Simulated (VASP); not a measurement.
O: single point with PBE

O:

```
CELL_PARAMETERS angstrom
1.89260 0.00000 0.00000
0.00000 1.89260 0.00000
0.00000 0.00000 1.89260
ATOMIC_POSITIONS crystal
O 0.00000 0.00000 0.00000
```

```
Program                : VASP 6.6.1
Task                   : single point
Functional             : PBE
Potentials or basis    : VASP PAW PBE potentials, release 64 (O)
Cutoff                 : 600 eV
k mesh                 : 18 × 18 × 18
Occupations            : fermi-dirac, width 0.1 eV
Spin                   : no spin polarisation
Dipole correction      : no
Further INCAR settings : ALGO = Normal; EDIFF = 1e-06; NBANDS = 9
```

The pressure is 39.5 GPa and the band gap on the k mesh is zero (bands 3 and 4 overlap by 6.86 eV).

Levels at points of the mesh, in eV from the Fermi level:
```csv
k point,band 1,band 2,band 3,band 4,band 5,band 6,band 7,band 8
"(0.00, 0.00, 0.00)",-24.31,1.21,1.21,1.21,17.95,28.07,28.07,48.33
"(0.50, 0.00, 0.00)",-19.93,-10.07,2.45,2.45,22.76,28.21,34.65,40.07
"(0.50, 0.50, 0.00)",-16.03,-6.82,-6.82,3.47,13.05,33.66,33.66,37.94
"(0.50, 0.50, 0.50)",-12.51,-4.40,-4.40,-4.40,21.14,21.14,21.14,26.42
```

It took 6.5 s on 1 thread of Intel(R) Xeon(R) Processor (Emerald Rapids), on a shared host, peak memory 0.12 GiB.

Caveat: the cell stands under pressure.
